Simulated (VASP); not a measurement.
# In2Sb (P1) in VASP: further runs

Runs on In2Sb. Level: PBEsol. Tasks: single point.

Everything below comes from runs of VASP 6.6.1. Logs are shortened: lines on timing, memory, paths and dates and some standing lists are left out, and cuts for length are marked.

### 1 The cell of the first run

The typed cell holds 6 atoms: a = 5.380 Å, b = 5.235 Å, c = 6.769 Å, α = 89.28°, β = 91.89°, γ = 119.48°.

### 2 Single point, PBEsol

File INCAR:

```
PREC     = Accurate       # precision mode
ENCUT    = 520            # plane-wave cutoff, eV
EDIFF    = 1E-6           # SCF threshold, eV
ISMEAR   = 0              # smearing method
SIGMA    = 0.1            # smearing width, eV
LREAL    = False          # projectors in reciprocal space
LASPH    = True           # aspherical terms in the spheres
NELM     = 80             # most SCF steps
ALGO     = Normal         # electronic algorithm
ISIF     = 2              # what is computed and relaxed
LWAVE    = False          # write WAVECAR
LCHARG   = True           # write CHGCAR
GGA      = PS             # functional
LELF     = True           # ELF
LVHAR    = True         
NBANDS   = 40             # bands
```

File KPOINTS:

```
Automatic mesh
0
Gamma
  1 1 1
```

File POSCAR:

```
In2Sb
1.0
    5.3792242886      0.0665854592     -0.0890955803
   -2.6319474451      4.5246579374      0.0332282559
   -0.1113309177     -0.0163326838      6.7676131150
In Sb
4 2
Direct
    0.6481520094      0.3217328887      0.2592603316
    0.3408916731      0.6889768391      0.7489397892
    0.0039596329     -0.0172127848      0.5043807197
   -0.0001598438      0.0125958985     -0.0128683433
    0.6709838461      0.3524006150      0.7490176419
    0.3359372039      0.6577829251      0.2627146775
```

Potentials or basis: VASP PAW PBE potentials, release 64 (In_d, Sb).

Command:

```sh
cat potpaw_PBE.64/In_d/POTCAR potpaw_PBE.64/Sb/POTCAR > POTCAR
mpirun -np 1 vasp_gam > vasp.out
```

OUTCAR:

```text
PREC = Accurate
   ENCUT = 520
   EDIFF = 1E-6
   ISMEAR = 0
   LREAL = False
   LASPH = True
   NELM = 80
   ISIF = 2
   GGA = PS

 ion  position               nearest neighbor table
   1  0.648  0.322  0.259-   6 2.97   6 3.03   6 3.22   5 3.32   3 3.44   5 3.46   3 3.49   4 3.50
                             3 3.55   4 3.59   4 3.66
   2  0.341  0.689  0.749-   5 3.02   5 3.06   5 3.14   6 3.30   3 3.30   4 3.44   6 3.48   4 3.49
                             4 3.49   3 3.57   3 3.61
   3  0.004  0.983  0.504-   4 3.27   2 3.30   5 3.33   1 3.44   6 3.47   6 3.49   1 3.49   6 3.49
                             5 3.50   4 3.50   1 3.55   2 3.57   2 3.61   5 3.66
   4  1.000  0.013  0.987-   3 3.27   5 3.41   5 3.42   2 3.44   6 3.48   2 3.49   2 3.49   3 3.50
                             1 3.50   5 3.58   1 3.59   6 3.63   1 3.66   6 3.68
   5  0.671  0.352  0.749-   2 3.02   2 3.06   2 3.14   1 3.32   3 3.33   4 3.41   4 3.42   1 3.46
                             3 3.50   4 3.58   3 3.66
   6  0.336  0.658  0.263-   1 2.97   1 3.03   1 3.22   2 3.30   3 3.47   4 3.48   2 3.48   3 3.49
                             3 3.49   4 3.63   4 3.68

  LATTYP: Found a triclinic cell.
 ALAT       =     5.3803741127
 B/A-ratio  =     0.9729017750
 C/A-ratio  =     1.2580070352
 COS(alpha) =     0.0125313944
 COS(beta)  =     0.0330316952
 COS(gamma) =     0.4921009859

  Lattice vectors:

 A1 = (   5.3792242886,   0.0665854592,  -0.0890955803)
 A2 = (   2.6319474451,  -4.5246579374,  -0.0332282559)
 A3 = (   0.1113309177,   0.0163326838,  -6.7676131150)

Analysis of symmetry for initial positions (statically):
=====================================================================
 Subroutine PRICEL returns:
 Original cell was already a primitive cell.

 Routine SETGRP: Setting up the symmetry group for a
 triclinic supercell.

 Subroutine GETGRP returns: Found  1 space group operations
 (whereof  1 operations were pure point group operations)
 out of a pool of  2 trial point group operations.

The static configuration has the point symmetry C_1 .

Analysis of symmetry for dynamics (positions and initial velocities):
=====================================================================
 Subroutine PRICEL returns:
 Original cell was already a primitive cell.

 Routine SETGRP: Setting up the symmetry group for a
 triclinic supercell.

 Subroutine GETGRP returns: Found  1 space group operations
 (whereof  1 operations were pure point group operations)
 out of a pool of  2 trial point group operations.

The dynamic configuration has the point symmetry C_1 .

 Subroutine INISYM returns: Found  1 space group operations
[... 87 lines left out ...]
   ISIF   =      2    stress and relaxation
   ISYM   =      2    0-nonsym 1-usesym 2-fastsym
   POTIM  = 0.5000    time-step for ionic-motion
   TEBEG  =    0.0;   TEEND  =   0.0 temperature during run
   PSTRESS=    0.0 pullay stress
   NELECT =      62.0000    total number of electrons
   NUPDOWN=      -1.0000    fix difference up-down
   EMIN   =  10.00;   EMAX   =-10.00  energy-range for DOS
   EFERMI =   0.00;   METHOD = LEGACY
   ISMEAR =     0;   SIGMA  =   0.10  broadening in eV -4-tet -1-fermi 0-gaus
   EFERMI_NEDOS =   21; number of points for ismear=-14 and -15
   IALGO  =     38    algorithm
   IMIX   =      4    mixing-type and parameters
     AMIX     =   0.40;   BMIX     =  1.00
     AMIX_MAG =   1.60;   BMIX_MAG =  1.00
  volume/ion in A,a.u.               =      27.64       186.54
  Fermi-wavevector in a.u.,A,eV,Ry     =   1.179306  2.228566 18.922486  1.390764
  Thomas-Fermi vector in A             =   2.315620
   LORBIT       =      0    0 simple, 1 ext, 2 COOP (PROOUT), +10 PAW based schemes
   GGA     = PS    functional components
   LHFCALC =     F    Hartree Fock is set to
   AEXX    =    0.0000 exact exchange contribution
   IVDW    =     0    specifies the selected vdW correction
   LEPSILON=     F    determine dielectric tensor
   LRPA    =     F    only Hartree local field effects (RPA)
 non-spin polarized calculation
 Gauss-broadening in eV      SIGMA  =   0.10
  energy-cutoff  :      520.00
  volume of cell :      165.86
 maximum number of plane-waves:      2218
 NGX is ok and might be reduce to    40
   NGX = 19   NGY = 19   NGZ = 25

 number of electron      61.9999994 magnetization

 Free energy of the ion-electron system (eV)
  ---------------------------------------------------
  ext. energy  EPLUGINS =         0.00000000
  ---------------------------------------------------
  free energy    TOTEN  =       -12.31532580 eV

  energy without entropy =      -12.28276261  energy(sigma->0) =      -12.29904420

 E-fermi :   6.8772     XC(G=0): -10.1093

 val. band max:        6.7645205403   @ k =   0.0000   0.0000   0.0000
 cond. band min:       6.9929337594   @ k =   0.0000   0.0000   0.0000
 fundamental gap:      0.2284132191
 Fermi energy:         6.8771994703

 k-point     1 :       0.0000    0.0000    0.0000
  band No.  band energies     occupation
      1      -8.2638      2.00000
      2      -8.1916      2.00000
      3      -8.1559      2.00000
      4      -8.0772      2.00000
      5      -8.0702      2.00000
      6      -7.9876      2.00000
[... 32 lines left out ...]
     39       9.8587      0.00000
     40      10.5367      0.00000

------------------------ aborting loop because EDIFF is reached ----------------------------------------

  FORCE on cell =-STRESS in cart. coord.  units (eV):
  Direction    XX          YY          ZZ          XY          YZ          ZX
  --------------------------------------------------------------------------------------
  -------------------------------------------------------------------------------------
  Total       26.9977253     25.6874699    -20.3687114      1.1736011     -1.1916361     -9.0843592
  in kB      260.7963500    248.1393642   -196.7604867     11.3369134    -11.5111311    -87.7543453
  external PRESSURE =     104.0584092 kB  Pullay stress =       0.0000000 kB

 VOLUME and BASIS-vectors are now :
 -----------------------------------------------------------------------------
  energy-cutoff  :      520.00
  volume of cell :      165.86
      direct lattice vectors                 reciprocal lattice vectors
     5.379224289  0.066585459 -0.089095580     0.184625942  0.107370823  0.003296322
    -2.631947445  4.524657937  0.033228256    -0.002708158  0.219432313  0.000485018
    -0.111330918 -0.016332684  6.767613115     0.002443896  0.000336147  0.147803598

 POSITION                                       TOTAL-FORCE (eV/Angst)
 -----------------------------------------------------------------------------------
      2.61091      1.49465      1.70752         0.350278      0.277202     -0.133857
     -0.06300      3.12785      5.06106        -0.188128     -0.387488     -0.252563
     -2.62150      4.43880      3.44576         0.035137     -0.139231      0.247934
      5.23531      0.10744      6.59186        -0.244438      0.089195     -0.096430
      2.59848      1.62694      5.02099         0.460768      1.152940     -0.195069
      0.04658      2.99432      1.76988        -0.413616     -0.992618      0.429984
 -----------------------------------------------------------------------------------
    total drift:                               -0.000854     -0.000356     -0.000207

  FREE ENERGIE OF THE ION-ELECTRON SYSTEM (eV)
  ---------------------------------------------------
  free  energy   TOTEN  =       -12.3153257966 eV

  energy  without entropy=      -12.2827626062  energy(sigma->0) =      -12.29904420
```

stdout:

```text
POSCAR found type information on POSCAR InSb
 POSCAR found :  2 types and       6 ions
 scaLAPACK will be used
 -----------------------------------------------------------------------------
|                                                                             |
|                                                                             |
|     You enforced a specific xc type in the INCAR file but a different       |
|     I HOPE YOU KNOW WHAT YOU ARE DOING!                                     |
|                                                                             |
 -----------------------------------------------------------------------------

 LDA part: xc-table for (Slater+PW92), standard interpolation
 POSCAR, INCAR and KPOINTS ok, starting setup
 FFT: planning ... GRIDC
 FFT: planning ... GRID_SOFT
 FFT: planning ... GRID
 WAVECAR not read
 entering main loop
```

Wall time 41 s (1 thread of Intel Xeon 8259CL, shared host); peak memory 0.24 GiB.

What came out:

| Item | Value |
| --- | --- |
| Free energy | -12.3153 eV |
| Pressure | 10.4 GPa |
| Largest force | 1.257 eV/Å |
| Band gap on the k mesh | 0.23 eV |

Forces in eV/Å, atoms in the order of the input:
```
In   0.350  0.277 -0.134
In  -0.188 -0.387 -0.253
In   0.035 -0.139  0.248
In  -0.244  0.089 -0.096
Sb   0.461  1.153 -0.195
Sb  -0.414 -0.993  0.430
```

Stress tensor (GPa, compression positive):
```
 26.08   1.13  -8.78
  1.13  24.81  -1.15
 -8.78  -1.15 -19.68
```

Caveat: the k points lie up to 1.38 Å⁻¹ apart; the PAW data sets were made with another functional, which shifts forces and pressure a little; spin-orbit coupling is left out, which moves the levels of the heavy elements.

### 3 Single point, PBEsol

File INCAR:

```
ALGO = Normal ; EDIFF = 1E-6
ENCUT = 520 ; GGA = PS
ISIF = 2 ; ISMEAR = 0
LASPH = T ; LCHARG = F
LREAL = F ; LWAVE = F
NBANDS = 40 ; NELM = 80
PREC = Accurate ; SIGMA = 0.1
```

File KPOINTS:

```
k-points
0
Gamma
  2 2 1
```

POSCAR is that of step 2.

Potentials or basis: VASP PAW PBE potentials, release 64 (In_d, Sb).

Command:

```sh
cat potpaw_PBE.64/In_d/POTCAR potpaw_PBE.64/Sb/POTCAR > POTCAR
mpirun -np 1 vasp_std > vasp.out
```

Wall time 58 s (1 thread of Intel Xeon 8259CL, shared host); peak memory 0.27 GiB.

Results (log left out):

```
Free energy            : -23.4237 eV
Pressure               : -3.1 GPa
Largest force          : 0.471 eV/Å
Band gap on the k mesh : 0.28 eV, direct
```

Forces on the atoms (eV/Å):
```
In   0.426  0.100 -0.174
In  -0.011 -0.248  0.099
In  -0.161  0.167 -0.209
In  -0.057 -0.009  0.179
Sb   0.188  0.182  0.192
Sb  -0.386 -0.192 -0.087
```

Stress tensor (GPa, compression positive):
```
-2.42 -1.57 -1.34
-1.57 -0.77  0.11
-1.34  0.11 -6.13
```

Levels at points of the mesh, in eV from the valence-band top:
```tsv
k point	band 28	band 29	band 30	band 31	band 32	band 33	band 34	band 35
(0.00, 0.00, 0.00)	-1.27	-1.04	-0.68	0.00	0.28	0.45	0.81	1.46
(0.50, 0.00, 0.00)	-3.10	-1.11	-0.82	-0.26	1.99	2.45	3.11	4.05
(0.00, 0.50, 0.00)	-2.99	-1.19	-1.01	-0.55	1.85	2.37	3.04	4.25
(0.50, 0.50, 0.00)	-2.92	-1.15	-0.89	-0.51	1.80	2.31	3.22	4.06
```

Caveat: the k points lie up to 0.93 Å⁻¹ apart; the PAW data sets were made with another functional, which shifts forces and pressure a little; spin-orbit coupling is left out, which moves the levels of the heavy elements.

### 4 Single point, PBEsol

File INCAR:

```
PREC = Accurate
ENCUT = 520
EDIFF = 1E-6
ISMEAR = 0
SIGMA = 0.1
LREAL = False
LASPH = True
NELM = 80
ALGO = Normal
ISIF = 2
LWAVE = False
LCHARG = False
GGA = PS
NBANDS = 40
```

File KPOINTS:

```
Automatic mesh
0
Gamma
  2 2 2
```

POSCAR is that of step 3.

Command:

```sh
cat potpaw_PBE.64/In_d/POTCAR potpaw_PBE.64/Sb/POTCAR > POTCAR
mpirun -np 1 vasp_std > vasp.out
```

Wall time 73 s (1 thread of Intel Xeon 8259CL, shared host); peak memory 0.28 GiB.

Results (log left out):

```yaml
Free_energy: -21.5604 eV
Pressure: -2.0 GPa
Largest_force: 0.287 eV/Å
Band_gap_on_the_k_mesh: zero (band 31 reaches 7.49 eV, above the bottom of band 32 at 6.24 eV)
```

Forces in eV/Å, atoms in the order of the input:
```
In   0.259  0.011 -0.077
In   0.064  0.017 -0.002
In  -0.119  0.050 -0.039
In  -0.070 -0.037  0.035
Sb   0.029  0.122  0.256
Sb  -0.163 -0.162 -0.173
```

Stress tensor (GPa, compression positive):
```
-3.43 -1.60  0.33
-1.60 -1.87 -0.03
 0.33 -0.03 -0.68
```

Levels at points of the mesh, in eV from the Fermi level:
```
           k point  band 28  band 29  band 30  band 31  band 32  band 33  band 34  band 35
(0.00, 0.00, 0.00)    -1.57    -1.33    -1.05    -0.30     0.00     0.12     0.47     1.02
(0.50, 0.00, 0.00)    -3.41    -1.39    -1.18    -0.56     1.65     2.17     2.79     3.72
(0.00, 0.50, 0.00)    -3.30    -1.47    -1.39    -0.84     1.51     2.08     2.72     3.94
(0.50, 0.50, 0.00)    -3.23    -1.43    -1.28    -0.81     1.47     2.02     2.90     3.73
(0.00, 0.00, 0.50)    -1.59    -1.48    -1.27    -0.96    -0.62    -0.10     0.02     0.08
(0.50, 0.00, 0.50)    -2.68    -0.69    -0.27     0.53     0.79     2.75     2.99     3.16
(0.00, 0.50, 0.50)    -2.73    -0.42    -0.33     0.64     0.70     2.60     2.69     3.08
(0.50, 0.50, 0.50)    -2.73    -0.53    -0.32     0.54     0.86     2.61     2.67     3.06
```

Caveat: the k points lie up to 0.69 Å⁻¹ apart; the PAW data sets were made with another functional, which shifts forces and pressure a little; spin-orbit coupling is left out, which moves the levels of the heavy elements.

### 5 Single point, PBEsol

File INCAR:

```
  PREC = Accurate
  ENCUT = 520
  EDIFF = 1E-7
  ISMEAR = 0
  SIGMA = 0.1
  LREAL = F
  LASPH = T
  NELM = 60
  ALGO = Fast
  ISIF = 2
  LWAVE = F
  LCHARG = F
  GGA = PS
  NBANDS = 40
```

File KPOINTS:

```
Automatic mesh
0
Gamma
  4 4 2
```

POSCAR is that of step 4.

Command:

```sh
cat potpaw_PBE.64/In_d/POTCAR potpaw_PBE.64/Sb/POTCAR > POTCAR
mpirun -np 1 vasp_std > vasp.out
```

Wall time 3.8 min (1 thread of Intel Xeon 8259CL, shared host); peak memory 0.33 GiB.

It converged, with:

```yaml
Free_energy: -20.8680 eV
Pressure: -1.3 GPa
Largest_force: 0.293 eV/Å
Band_gap_on_the_k_mesh: zero (band 31 reaches 7.49 eV, above the bottom of band 32 at 6.23 eV)
```

Forces in eV/Å, atoms in the order of the input:
```
In   0.290  0.041 -0.005
In   0.011 -0.212 -0.038
In  -0.139  0.182 -0.109
In  -0.006  0.026  0.129
Sb   0.109 -0.067 -0.008
Sb  -0.264  0.030  0.030
```

Stress tensor (GPa, compression positive):
```
-0.67 -0.40  0.60
-0.40  0.05  0.06
 0.60  0.06 -3.18
```

Levels at points of the mesh, in eV from the Fermi level:
| k point | band 27 | band 28 | band 29 | band 30 | band 31 | band 32 | band 33 | band 34 | band 35 | band 36 |
| --- | --- | --- | --- | --- | --- | --- | --- | --- | --- | --- |
| (0.00, 0.00, 0.00) | -2.32 | -1.80 | -1.55 | -1.27 | -0.56 | -0.25 | -0.09 | 0.30 | 0.85 | 2.09 |
| (0.50, 0.00, 0.00) | -3.65 | -3.62 | -1.65 | -1.40 | -0.78 | 1.49 | 1.93 | 2.56 | 3.53 | 3.73 |
| (0.00, 0.50, 0.00) | -3.71 | -3.51 | -1.74 | -1.59 | -1.06 | 1.34 | 1.85 | 2.50 | 3.73 | 3.81 |
| (0.50, 0.50, 0.00) | -3.78 | -3.45 | -1.69 | -1.49 | -1.02 | 1.31 | 1.77 | 2.67 | 3.52 | 3.95 |
| (0.00, 0.00, 0.50) | -1.99 | -1.82 | -1.73 | -1.53 | -1.18 | -0.83 | -0.31 | -0.18 | -0.07 | 0.21 |
| (0.50, 0.00, 0.50) | -3.11 | -2.93 | -0.94 | -0.51 | 0.33 | 0.59 | 2.51 | 2.77 | 2.96 | 3.24 |
| (0.00, 0.50, 0.50) | -3.20 | -2.98 | -0.66 | -0.57 | 0.43 | 0.50 | 2.37 | 2.48 | 2.89 | 3.20 |
| (0.50, 0.50, 0.50) | -3.22 | -2.97 | -0.78 | -0.57 | 0.34 | 0.65 | 2.39 | 2.44 | 2.87 | 3.21 |

Caveat: the k points lie up to 0.46 Å⁻¹ apart; the PAW data sets were made with another functional, which shifts forces and pressure a little; spin-orbit coupling is left out, which moves the levels of the heavy elements.

### 6 Overview

```csv
k mesh,gap on the mesh (eV),pressure (GPa),largest force (eV/Å)
1 × 1 × 1,0.23,10.4,1.26
2 × 2 × 1,0.28,-3.1,0.47
2 × 2 × 2,none,-2.0,0.29
4 × 4 × 2,none,-1.3,0.29
```

Alike in all rows: task single point; level PBEsol; potentials or basis VASP PAW PBE potentials, release 64 (In_d, Sb); no spin polarisation; cell as given; cutoff (eV) 520; smearing gaussian 0.1 eV.

Caveats: all runs use coarse meshes; the PAW data sets were made with another functional, which shifts forces and pressure a little; spin-orbit coupling is left out, which moves the levels of the heavy elements.

Absolute energies hang on the potentials; compare differences alone.
